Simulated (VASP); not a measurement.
Write the native input for VASP 6.6.1 that does the following.

| Item | Value |
| --- | --- |
| Task | relaxation of cell and atoms |
| Functional | r2SCAN |
| Potentials or basis | VASP PAW PBE potentials, release 64 (Ca_sv, S) |
| Cutoff | 550 eV |
| k mesh | 8 × 8 × 8 |
| Occupations | gaussian, width 0.01 eV |
| Spin | no spin polarisation |
| Target pressure | 7 GPa |
| Dipole correction | no |
| Further INCAR settings | ALGO = Normal; EDIFF = 1e-07; IBRION = 2; EDIFFG = -0.002; NSW = 100; ISIF = 3 |

CaS:

```xyz
2
Lattice="2.8479 2.8479 0.0000 -2.8479 2.8479 0.0000 0.0000 2.8479 2.8479" Properties=species:S:1:pos:R:3 pbc="T T T"
Ca    0.0000    0.0000    0.0000
S     0.0000    2.8479    0.0000
```

The input as run:

POSCAR

```
CaS
1.0
    2.8478793990      2.8478793990      0.0000000000
   -2.8478793990      2.8478793990      0.0000000000
    0.0000000000      2.8478793990      2.8478793990
Ca S
1 1
Direct
    0.0000000000      0.0000000000      0.0000000000
    0.5000000000      0.5000000000      0.0000000000
```

INCAR.step1

```
ALGO     = Normal         # electronic algorithm
EDIFF    = 1E-5           # SCF threshold, eV
EDIFFG   = -0.005         # ionic threshold
ENCUT    = 550            # plane-wave cutoff, eV
GGA      = PE             # functional
GGA_COMPAT= False        
IBRION   = 2              # ionic algorithm
ISIF     = 3              # what is computed and relaxed
ISMEAR   = 0              # smearing method
LASPH    = True           # aspherical terms in the spheres
LCHARG   = False          # write CHGCAR
LREAL    = False          # projectors in reciprocal space
LWAVE    = True           # write WAVECAR
NELM     = 120            # most SCF steps
NELMIN   = 4            
NSW      = 100            # ionic steps
PREC     = Accurate       # precision mode
SIGMA    = 0.01           # smearing width, eV
```

INCAR.step2

```
ALGO     = Normal         # electronic algorithm
EDIFF    = 1E-7           # SCF threshold, eV
EDIFFG   = -0.002         # ionic threshold
ENCUT    = 550            # plane-wave cutoff, eV
GGA_COMPAT= False        
IBRION   = 2              # ionic algorithm
ISIF     = 3              # what is computed and relaxed
ISMEAR   = 0              # smearing method
ISTART   = 1            
LASPH    = True           # aspherical terms in the spheres
LCHARG   = False          # write CHGCAR
LMIXTAU  = True         
LREAL    = False          # projectors in reciprocal space
LWAVE    = False          # write WAVECAR
METAGGA  = R2SCAN         # meta-GGA
NELM     = 120            # most SCF steps
NELMIN   = 4            
NSW      = 100            # ionic steps
PREC     = Accurate       # precision mode
PSTRESS  = 70.0         
SIGMA    = 0.01           # smearing width, eV
```

KPOINTS

```
k-points
0
Gamma
  8 8 8
```

Potentials or basis: VASP PAW PBE potentials, release 64 (Ca_sv, S).

Run with:

```bash
$ cat potpaw_PBE.64/Ca_sv/POTCAR potpaw_PBE.64/S/POTCAR > POTCAR
$ cp INCAR.step1 INCAR
$ mpirun -np 1 vasp_std > vasp.out
$ cp INCAR.step2 INCAR
$ mpirun -np 1 vasp_std > vasp.out
```

Results of the run:

| Item | Value |
| --- | --- |
| Relaxed volume | 21.13 Å³/atom |
| Relaxed cell | a = 3.910 Å, b = 3.910 Å, c = 3.910 Å, α = 60.00°, β = 60.00°, γ = 90.00° |
| Space group after relaxing (to 0.1 Å) | Fm-3m (No. 225) |
| Energy change on relaxing (the run minimises the enthalpy) | +41.8 meV/atom |
| Ionic steps | 6 |
| Pressure after relaxing | 7.0 GPa |
| Band gap on the k mesh | 2.57 eV (least direct gap 3.46 eV) |

Caveat: the cell is relaxed towards a set pressure, so the run minimises the enthalpy, not the energy; the PAW data sets were made with another functional, which shifts forces and pressure a little.

It took 6.8 min on 1 thread of Intel(R) Xeon(R) Platinum 8259CL CPU @ 2.50GHz (Skylake/Cascade Lake) (shared host), peak memory 0.21 GiB.
